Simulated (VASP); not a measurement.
# Ti3S2 (R32) in VASP: a series of runs

The runs below take Ti3S2 through single point, relaxation of cell and atoms, with PBEsol.

All numbers are computed with VASP 6.6.1; they aren't measurements. Logs are shortened: lines on timing, memory, paths and dates and some standing lists are left out, and cuts for length are marked.

## Step 1: The cell of the first run

Symmetry: R32, No. 155, trigonal system. The conventional cell has a = 5.331 Å, b = 5.331 Å, c = 9.574 Å, α = 90.00°, β = 90.00°, γ = 120.00°. Within 3.2 Å of Ti (site symmetry 2) lie 4 S at 2.38 to 2.41 Å and 8 Ti at 3.06 to 3.19 Å. Within 3.2 Å of S (site symmetry 3) lie 6 Ti at 2.38 to 2.41 Å and 4 S at 3.08 to 3.20 Å.

## Step 2: Single point, PBEsol

Input file INCAR:

```
  PREC = Accurate
  ENCUT = 520
  EDIFF = 1E-7
  ISMEAR = -1
  SIGMA = 0.05
  LREAL = F
  LASPH = T
  NELM = 80
  ALGO = Normal
  ISIF = 2
  LWAVE = F
  LCHARG = F
  GGA = PS
  NBANDS = 32
```

Input file KPOINTS:

```
regular mesh
0
Gamma
  6 6 6
```

Input file POSCAR:

```
Ti3S2
1.0
    2.6655347147      1.5389471851      3.1912168951
   -2.6655347147      1.5389471851      3.1912168951
    0.0000000000     -3.0778943701      3.1912168951
Ti S
3 2
Direct
    0.0000000000      0.3374656385      0.6625343615
    0.6625343615      0.0000000000      0.3374656385
    0.3374656385      0.6625343615      0.0000000000
    0.1670572863      0.1670572863      0.1670572863
    0.8329427137      0.8329427137      0.8329427137
```

Potentials or basis: VASP PAW PBE potentials, release 64 (Ti_sv, S).

On the command line:

```
$ cat potpaw_PBE.64/Ti_sv/POTCAR potpaw_PBE.64/S/POTCAR > POTCAR
$ mpirun -np 1 vasp_std > vasp.out
```

OUTCAR:

```text
PREC = Accurate
   ENCUT = 520
   EDIFF = 1E-7
   ISMEAR = -1
   LREAL = F
   LASPH = T
   NELM = 80
   ISIF = 2
   GGA = PS

 ion  position               nearest neighbor table
   1  0.000  0.337  0.663-   4 2.38   5 2.38   4 2.41   5 2.41
   2  0.663  0.000  0.337-   5 2.38   4 2.38   5 2.41   4 2.41
   3  0.337  0.663  0.000-   4 2.38   5 2.38   4 2.41   5 2.41
   4  0.167  0.167  0.167-   1 2.38   2 2.38   3 2.38   1 2.41   3 2.41   2 2.41
   5  0.833  0.833  0.833-   2 2.38   1 2.38   3 2.38   2 2.41   3 2.41   1 2.41

  LATTYP: Found a trigonal (rhomboedric) cell.
 ALAT       =     4.4336552669
 COS(alpha) =     0.2771056384

  Lattice vectors:

 A1 = (   2.6655347147,   1.5389471851,   3.1912168951)
 A2 = (  -2.6655347147,   1.5389471851,   3.1912168951)
 A3 = (   0.0000000000,  -3.0778943701,   3.1912168951)

Analysis of symmetry for initial positions (statically):
=====================================================================
 Subroutine PRICEL returns:
 Original cell was already a primitive cell.

 Routine SETGRP: Setting up the symmetry group for a
 trigonal (rhombohedral) supercell.

 Subroutine GETGRP returns: Found  6 space group operations
 (whereof  6 operations were pure point group operations)
 out of a pool of 12 trial point group operations.

The static configuration has the point symmetry D_3 .

Analysis of symmetry for dynamics (positions and initial velocities):
=====================================================================
 Subroutine PRICEL returns:
 Original cell was already a primitive cell.

 Routine SETGRP: Setting up the symmetry group for a
 trigonal (rhombohedral) supercell.

 Subroutine GETGRP returns: Found  6 space group operations
 (whereof  6 operations were pure point group operations)
 out of a pool of 12 trial point group operations.

The dynamic configuration has the point symmetry D_3 .

 Subroutine INISYM returns: Found  6 space group operations
 (whereof  6 operations are pure point group operations),
 and found     1 'primitive' translations

----------------------------------------------------------------------------------------

                                     Primitive cell

  volume of cell :      78.5445

  direct lattice vectors                    reciprocal lattice vectors
     2.665534715  1.538947185  3.191216895     0.187579624  0.108299147  0.104453362
[... 93 lines left out ...]
   LREAL  =      F    real-space projection
   EDIFFG = 0.1E-05   stopping-criterion for IOM
   NSW    =      0    number of steps for IOM
   IBRION =     -1    ionic relax: 0-MD 1-quasi-New 2-CG
   NFREE  =      0    steps in history (QN), initial steepest desc. (CG)
   ISIF   =      2    stress and relaxation
   ISYM   =      2    0-nonsym 1-usesym 2-fastsym
   POTIM  = 0.5000    time-step for ionic-motion
   TEBEG  =    0.0;   TEEND  =   0.0 temperature during run
   PSTRESS=    0.0 pullay stress
   NELECT =      48.0000    total number of electrons
   NUPDOWN=      -1.0000    fix difference up-down
   EMIN   =  10.00;   EMAX   =-10.00  energy-range for DOS
   EFERMI =   0.00;   METHOD = LEGACY
   ISMEAR =    -1;   SIGMA  =   0.05  broadening in eV -4-tet -1-fermi 0-gaus
   EFERMI_NEDOS =   21; number of points for ismear=-14 and -15
   IALGO  =     38    algorithm
   IMIX   =      4    mixing-type and parameters
     AMIX     =   0.40;   BMIX     =  1.00
     AMIX_MAG =   1.60;   BMIX_MAG =  1.00
  volume/ion in A,a.u.               =      15.71       106.01
  Fermi-wavevector in a.u.,A,eV,Ry     =   1.389259  2.625320 26.259814  1.930042
  Thomas-Fermi vector in A             =   2.513307
   LORBIT       =      0    0 simple, 1 ext, 2 COOP (PROOUT), +10 PAW based schemes
   GGA     = PS    functional components
   LHFCALC =     F    Hartree Fock is set to
   AEXX    =    0.0000 exact exchange contribution
   IVDW    =     0    specifies the selected vdW correction
   LEPSILON=     F    determine dielectric tensor
   LRPA    =     F    only Hartree local field effects (RPA)
 non-spin polarized calculation
  energy-cutoff  :      520.00
  volume of cell :       78.54
 maximum number of plane-waves:      2130
 NGX is ok and might be reduce to    36

 number of electron      48.0000003 magnetization

 Free energy of the ion-electron system (eV)
  ---------------------------------------------------
  ext. energy  EPLUGINS =         0.00000000
  ---------------------------------------------------
  free energy    TOTEN  =       -39.07351655 eV

  energy without entropy =      -39.05577744  energy(sigma->0) =      -39.06464700

 E-fermi :   8.9761     XC(G=0): -11.6172

 val. band max:        8.9627610945   @ k =   0.0000   0.0000   0.0000
 cond. band min:       9.0097157133   @ k =   0.3333   0.3333   0.3333
 fundamental gap:      0.0469546188
 Fermi energy:         8.9761104901

 k-point     1 :       0.0000    0.0000    0.0000
  band No.  band energies     occupation
      1     -47.6650      2.00000
      2     -47.6019      2.00000
      3     -47.6019      2.00000
      4     -24.1412      2.00000
      5     -24.1412      2.00000
      6     -24.0990      2.00000
[... 829 lines left out ...]
     31      11.5403      0.00000
     32      11.7959      0.00000

 [... further k-points ...]

------------------------ aborting loop because EDIFF is reached ----------------------------------------

  FORCE on cell =-STRESS in cart. coord.  units (eV):
  Direction    XX          YY          ZZ          XY          YZ          ZX
  --------------------------------------------------------------------------------------
  -------------------------------------------------------------------------------------
  Total        1.0360606      1.0360606      1.1485375      0.0000000      0.0000000      0.0000000
  in kB       21.1339222     21.1339222     23.4282659      0.0000000      0.0000000      0.0000000
  external PRESSURE =      21.8987034 kB  Pullay stress =       0.0000000 kB

 VOLUME and BASIS-vectors are now :
 -----------------------------------------------------------------------------
  energy-cutoff  :      520.00
  volume of cell :       78.54
      direct lattice vectors                 reciprocal lattice vectors
     2.665534715  1.538947185  3.191216895     0.187579624  0.108299147  0.104453362
    -2.665534715  1.538947185  3.191216895    -0.187579624  0.108299147  0.104453362
     0.000000000 -3.077894370  3.191216895     0.000000000 -0.216598293  0.104453362

 POSITION                                       TOTAL-FORCE (eV/Angst)
 -----------------------------------------------------------------------------------
     -0.89953     -1.51987      3.19122        -0.002783      0.004821      0.000000
      1.76601     -0.01908      3.19122        -0.002783     -0.004821      0.000000
     -0.86648      1.53895      3.19122         0.005567     -0.000000      0.000000
      0.00000      0.00000      1.59935        -0.000000     -0.000000     -0.000543
      0.00000      0.00000      7.97430        -0.000000      0.000000      0.000543
 -----------------------------------------------------------------------------------
    total drift:                               -0.000000     -0.000000      0.000000

  FREE ENERGIE OF THE ION-ELECTRON SYSTEM (eV)
  ---------------------------------------------------
  free  energy   TOTEN  =       -39.0735165481 eV

  energy  without entropy=      -39.0557774438  energy(sigma->0) =      -39.06464700
```

OSZICAR:

```text
N       E                     dE             d eps       ncg     rms          rms(c)
DAV:   1     0.611439343727E+03    0.61144E+03   -0.23765E+04  2048   0.176E+03
DAV:   2     0.375230311463E+02   -0.57392E+03   -0.55498E+03  2072   0.531E+02
DAV:   3    -0.360980865988E+02   -0.73621E+02   -0.71325E+02  3168   0.165E+02
DAV:   4    -0.435226393643E+02   -0.74246E+01   -0.73619E+01  3288   0.465E+01
DAV:   5    -0.438615976405E+02   -0.33896E+00   -0.33879E+00  2936   0.914E+00    0.216E+01
DAV:   6    -0.390371626745E+02    0.48244E+01   -0.29308E+01  2848   0.416E+01    0.768E+00
DAV:   7    -0.390805382532E+02   -0.43376E-01   -0.19992E+00  3176   0.911E+00    0.495E+00
DAV:   8    -0.390745773458E+02    0.59609E-02   -0.21648E-01  2688   0.274E+00    0.913E-01
DAV:   9    -0.390721476708E+02    0.24297E-02   -0.38736E-02  3264   0.117E+00    0.536E-01
DAV:  10    -0.390734577966E+02   -0.13101E-02   -0.60127E-03  2616   0.636E-01    0.831E-02
DAV:  11    -0.390735111868E+02   -0.53390E-04   -0.44895E-04  3352   0.132E-01    0.417E-02
DAV:  12    -0.390735174463E+02   -0.62596E-05   -0.38706E-05  2376   0.502E-02    0.115E-02
DAV:  13    -0.390735163465E+02    0.10998E-05   -0.89276E-06  3144   0.169E-02    0.338E-03
DAV:  14    -0.390735166279E+02   -0.28144E-06   -0.13004E-06  2888   0.890E-03    0.174E-03
DAV:  15    -0.390735165127E+02    0.11529E-06   -0.28638E-07  2160   0.423E-03    0.366E-04
DAV:  16    -0.390735165481E+02   -0.35474E-07   -0.28440E-08  1720   0.148E-03
   1 F= -.39073517E+02 E0= -.39064647E+02  d E =-.177391E-01
```

stdout:

```text
POSCAR found type information on POSCAR TiS
 POSCAR found :  2 types and       5 ions
 scaLAPACK will be used
 -----------------------------------------------------------------------------
|                                                                             |
|                                                                             |
|     You enforced a specific xc type in the INCAR file but a different       |
|     I HOPE YOU KNOW WHAT YOU ARE DOING!                                     |
|                                                                             |
 -----------------------------------------------------------------------------

 LDA part: xc-table for (Slater+PW92), standard interpolation
 POSCAR, INCAR and KPOINTS ok, starting setup
 FFT: planning ... GRIDC
 FFT: planning ... GRID_SOFT
 FFT: planning ... GRID
 WAVECAR not read
 entering main loop
```

It took 37 s on 1 thread of Intel Xeon 6975P-C (Granite Rapids), shared host; peak memory 0.23 GiB.

What came out:

```yaml
Free_energy: -39.0735 eV
Pressure: 2.2 GPa
Largest_force: 0.006 eV/Å
Band_gap_on_the_k_mesh: zero (bands 24 and 25 overlap by 0.19 eV)
```

Forces on the atoms (eV/Å):
```
Ti  -0.003  0.005  0.000
Ti  -0.003 -0.005  0.000
Ti   0.006  0.000  0.000
S    0.000  0.000 -0.001
S    0.000  0.000  0.001
```

Stress tensor (GPa, compression positive):
```
2.11 0.00 0.00
0.00 2.11 0.00
0.00 0.00 2.34
```

Levels at points of the mesh, in eV from the Fermi level:
| k point | band 22 | band 23 | band 24 | band 25 | band 26 | band 27 |
| --- | --- | --- | --- | --- | --- | --- |
| (0.00, 0.00, 0.00) | -1.53 | -0.01 | -0.01 | 0.61 | 0.61 | 1.90 |
| (0.50, 0.00, 0.00) | -0.95 | -0.74 | -0.46 | -0.13 | 0.86 | 1.38 |
| (0.50, 0.50, 0.00) | -1.11 | -0.72 | -0.22 | 0.08 | 0.72 | 1.44 |
| (0.50, 0.50, 0.50) | -0.19 | -0.19 | -0.07 | 0.33 | 0.33 | 0.88 |

Caveat: the PAW data sets were made with another functional, which shifts forces and pressure a little.

## Step 3: Single point, PBEsol

This run uses another cell than the first one, of 15.95 Å³/atom.

Input file INCAR:

```
SYSTEM = Ti3S2
  PREC = Accurate
  ENCUT = 520
  EDIFF = 1E-6
  ISMEAR = -1
  SIGMA = 0.05
  LREAL = .False.
  LASPH = .True.
  NELM = 60
  ALGO = Normal
  ISIF = 2
  LWAVE = .False.
  LCHARG = .True.
  GGA = PS
  LELF = .True.
  LVHAR = .True.
  NBANDS = 32
```

Input file KPOINTS:

```
Automatic mesh
0
Gamma
  6 6 6
  0 0 0
```

Input file POSCAR:

```
Ti3S2
1.0
    2.6818084924      1.5483428550      3.2000133092
   -2.6818084924      1.5483428550      3.2000133092
    0.0000000000     -3.0966857100      3.2000133092
Ti S
3 2
Direct
    0.0000000000      0.3363883209      0.6636116791
    0.6636116791      0.0000000000      0.3363883209
    0.3363883209      0.6636116791      0.0000000000
    0.1676345933      0.1676345933      0.1676345933
    0.8323654067      0.8323654067      0.8323654067
```

Potentials or basis: VASP PAW PBE potentials, release 64 (Ti_sv, S).

On the command line:

```
$ cat potpaw_PBE.64/Ti_sv/POTCAR potpaw_PBE.64/S/POTCAR > POTCAR
$ mpirun -np 1 vasp_std > vasp.out
```

It took 36 s on 1 thread of Intel Xeon 6975P-C (Granite Rapids), shared host; peak memory 0.23 GiB.

The run converged. Its results:

- Free energy: -39.0824 eV
- Pressure: 0.2 GPa
- Largest force: 0.008 eV/Å
- Band gap on the k mesh: zero (bands 24 and 25 overlap by 0.21 eV)

Forces in eV/Å, atoms in the order of the input:
```
Ti  -0.004  0.007  0.000
Ti  -0.004 -0.007  0.000
Ti   0.008  0.000  0.000
S    0.000  0.000 -0.006
S    0.000  0.000  0.006
```

Stress tensor (GPa, compression positive):
```
0.15 0.00 0.00
0.00 0.15 0.00
0.00 0.00 0.31
```

Levels at points of the mesh, in eV from the Fermi level:
```csv
k point,band 22,band 23,band 24,band 25,band 26,band 27
"(0.00, 0.00, 0.00)",-1.49,-0.01,-0.01,0.60,0.60,1.87
"(0.50, 0.00, 0.00)",-0.93,-0.71,-0.46,-0.14,0.86,1.35
"(0.50, 0.50, 0.00)",-1.08,-0.71,-0.22,0.10,0.69,1.42
"(0.50, 0.50, 0.50)",-0.19,-0.19,-0.05,0.32,0.32,0.86
```

Caveat: the PAW data sets were made with another functional, which shifts forces and pressure a little.

## Step 4: Relaxation of cell and atoms, PBEsol

This run uses another cell than the first one, of 16.51 Å³/atom.

Input file INCAR:

```
PREC = Accurate
ENCUT = 600
EDIFF = 1E-6
ISMEAR = -1
SIGMA = 0.05
LREAL = F
LASPH = T
NELM = 60
ALGO = Normal
ISIF = 3
LWAVE = F
LCHARG = F
GGA = PS
IBRION = 2
NSW = 60
EDIFFG = -0.01
```

Input file KPOINTS:

```
regular mesh
0
Gamma
  6 6 6
```

Input file POSCAR:

```
Ti3S2
1.0
    2.7131139241      1.5664170544      3.2376184047
   -2.7131139241      1.5664170544      3.2376184047
    0.0000000000     -3.1328341088      3.2376184047
Ti S
3 2
Direct
    0.0000000000      0.3356550000      0.6643450000
    0.6643450000      0.0000000000      0.3356550000
    0.3356550000      0.6643450000      0.0000000000
    0.1678390000      0.1678390000      0.1678390000
    0.8321610000      0.8321610000      0.8321610000
```

On the command line:

```
$ cat potpaw_PBE.64/Ti_sv/POTCAR potpaw_PBE.64/S/POTCAR > POTCAR
$ mpirun -np 1 vasp_std > vasp.out
```

Wall time 3.2 min (1 thread of Intel Xeon 6975P-C (Granite Rapids), shared host); peak memory 0.25 GiB.

The run converged. Its results:

| Property | Result |
| --- | --- |
| Free energy | -39.0851 eV |
| Relaxed volume | 15.96 Å³/atom |
| Relaxed cell | a = 4.456 Å, b = 4.456 Å, c = 4.456 Å, α = 74.00°, β = 74.00°, γ = 74.00° |
| Space group after relaxing (to 0.1 Å) | R32 (No. 155) |
| Energy gained by relaxing | 7.4 meV/atom |
| Ionic steps | 10 |
| Pressure after relaxing | 0.0 GPa |
| Largest force after relaxing | 0.007 eV/Å |
| Band gap on the k mesh | zero (bands 24 and 25 overlap by 0.21 eV) |

Forces in eV/Å, atoms in the order of the input:
```
Ti  -0.004  0.006  0.000
Ti  -0.004 -0.006  0.000
Ti   0.007  0.000  0.000
S    0.000  0.000  0.004
S    0.000  0.000 -0.004
```

The path:
```csv
step,energy change (eV),largest force (eV/Å),pressure (GPa),volume (Å³)
1,0.0000,0.0364,-4.29,82.56
2,0.0010,0.1438,4.84,77.38
3,-0.0365,0.0480,-0.04,79.93
4,-0.0365,0.0501,0.04,79.88
5,-0.0368,0.0209,0.03,79.85
6,-0.0368,0.0501,0.03,79.81
7,-0.0368,0.0372,0.06,79.83
8,-0.0369,0.0225,-0.08,79.89
9,-0.0369,0.0174,-0.11,79.91
10,-0.0370,0.0074,0.01,79.81
```

Final structure:
```
CELL_PARAMETERS angstrom
2.68154 1.54819 3.20417
-2.68154 1.54819 3.20417
0.00000 -3.09637 3.20417
ATOMIC_POSITIONS crystal
Ti 0.00000 0.33647 0.66353
Ti 0.66353 0.00000 0.33647
Ti 0.33647 0.66353 0.00000
S 0.16752 0.16752 0.16752
S 0.83248 0.83248 0.83248
```

Levels at points of the mesh, in eV from the Fermi level:
| k point | band 21 | band 22 | band 23 | band 24 | band 25 | band 26 | band 27 | band 28 |
| --- | --- | --- | --- | --- | --- | --- | --- | --- |
| (0.00, 0.00, 0.00) | -2.19 | -1.49 | -0.01 | -0.01 | 0.60 | 0.60 | 1.86 | 1.86 |
| (0.50, 0.00, 0.00) | -0.96 | -0.93 | -0.71 | -0.45 | -0.14 | 0.85 | 1.35 | 1.43 |
| (0.50, 0.50, 0.00) | -1.53 | -1.08 | -0.71 | -0.22 | 0.10 | 0.70 | 1.42 | 1.61 |
| (0.50, 0.50, 0.50) | -0.85 | -0.19 | -0.19 | -0.05 | 0.32 | 0.32 | 0.86 | 0.86 |

Caveat: the PAW data sets were made with another functional, which shifts forces and pressure a little.

## Step 5: Relaxation of cell and atoms, PBEsol, target pressure 2 GPa, at which the enthalpy is minimised

This run uses another cell than the first one, of 16.51 Å³/atom.

Input file INCAR:

```
PREC = Accurate
ENCUT = 600
EDIFF = 1E-7
ISMEAR = -1
SIGMA = 0.05
LREAL = False
LASPH = True
NELM = 80
ALGO = Normal
ISIF = 3
LWAVE = False
LCHARG = False
GGA = PS
IBRION = 2
NSW = 60
EDIFFG = -0.01
PSTRESS = 20.0
```

Input file KPOINTS:

```
Automatic mesh
0
Gamma
  6 6 6
```

POSCAR is that of step 4.

On the command line:

```
$ cat potpaw_PBE.64/Ti_sv/POTCAR potpaw_PBE.64/S/POTCAR > POTCAR
$ mpirun -np 1 vasp_std > vasp.out
```

It took 4.2 min on 1 thread of Intel Xeon 6975P-C (Granite Rapids), shared host; peak memory 0.25 GiB.

Results (log left out):

* Free energy: -39.0776 eV
* Relaxed volume: 15.72 Å³/atom
* Relaxed cell: a = 4.437 Å, b = 4.437 Å, c = 4.437 Å, α = 73.80°, β = 73.80°, γ = 73.80°
* Space group after relaxing (to 0.1 Å): R32 (No. 155)
* Energy change on relaxing (the run minimises the enthalpy): -5.9 meV/atom
* Ionic steps: 10
* Pressure after relaxing: 2.0 GPa
* Largest force after relaxing: 0.007 eV/Å
* Band gap on the k mesh: zero (bands 24 and 25 overlap by 0.19 eV)

Forces in eV/Å, atoms in the order of the input:
```
Ti  -0.004  0.006  0.000
Ti  -0.004 -0.006  0.000
Ti   0.007  0.000  0.000
S    0.000  0.000 -0.002
S    0.000  0.000  0.002
```

Stress tensor (GPa, compression positive):
```
2.06 0.00 0.00
0.00 2.06 0.00
0.00 0.00 1.96
```

Step by step:
```
step  energy change (eV)  largest force (eV/Å)  pressure (GPa)  volume (Å³)
   1              0.0000                0.0360           -4.29        82.56
   2              0.1080                0.2384           10.02        75.05
   3             -0.0303                0.0841            1.91        78.84
   4             -0.0294                0.0867            2.04        78.77
   5             -0.0297                0.0424            2.05        78.71
   6             -0.0293                0.0843            2.07        78.66
   7             -0.0304                0.0399            1.91        78.70
   8             -0.0308                0.0174            1.83        78.73
   9             -0.0281                0.0149            2.21        78.52
  10             -0.0295                0.0071            2.02        78.62
```

Final structure:
```cif
data_structure
_symmetry_space_group_name_H-M 'P 1'
_symmetry_Int_Tables_number 1
_cell_length_a 4.4371
_cell_length_b 4.4371
_cell_length_c 4.4371
_cell_angle_alpha 73.800
_cell_angle_beta 73.800
_cell_angle_gamma 73.800
_cell_volume 78.62
loop_
_atom_site_label
_atom_site_type_symbol
_atom_site_fract_x
_atom_site_fract_y
_atom_site_fract_z
_atom_site_occupancy
Ti1 Ti 0.00000 0.33745 0.66255 1
Ti2 Ti 0.66255 0.00000 0.33745 1
Ti3 Ti 0.33745 0.66255 0.00000 1
S1 S 0.16705 0.16705 0.16705 1
S2 S 0.83295 0.83295 0.83295 1
```

Levels at points of the mesh, in eV from the Fermi level:
| k point | band 20 | band 21 | band 22 | band 23 | band 24 | band 25 | band 26 | band 27 | band 28 |
| --- | --- | --- | --- | --- | --- | --- | --- | --- | --- |
| (0.00, 0.00, 0.00) | -3.93 | -2.22 | -1.52 | -0.02 | -0.02 | 0.61 | 0.61 | 1.90 | 1.90 |
| (0.50, 0.00, 0.00) | -3.27 | -0.97 | -0.95 | -0.73 | -0.46 | -0.13 | 0.85 | 1.38 | 1.45 |
| (0.50, 0.50, 0.00) | -3.37 | -1.56 | -1.10 | -0.72 | -0.23 | 0.08 | 0.72 | 1.44 | 1.64 |
| (0.50, 0.50, 0.50) | -4.18 | -0.87 | -0.19 | -0.19 | -0.08 | 0.33 | 0.33 | 0.88 | 0.88 |

Caveat: the cell is relaxed towards a set pressure, so the run minimises the enthalpy, not the energy; the PAW data sets were made with another functional, which shifts forces and pressure a little.

(Continued in part 2 of 2.)

The gap in the log of VASP goes by the Fermi energy; the results here count the filled bands.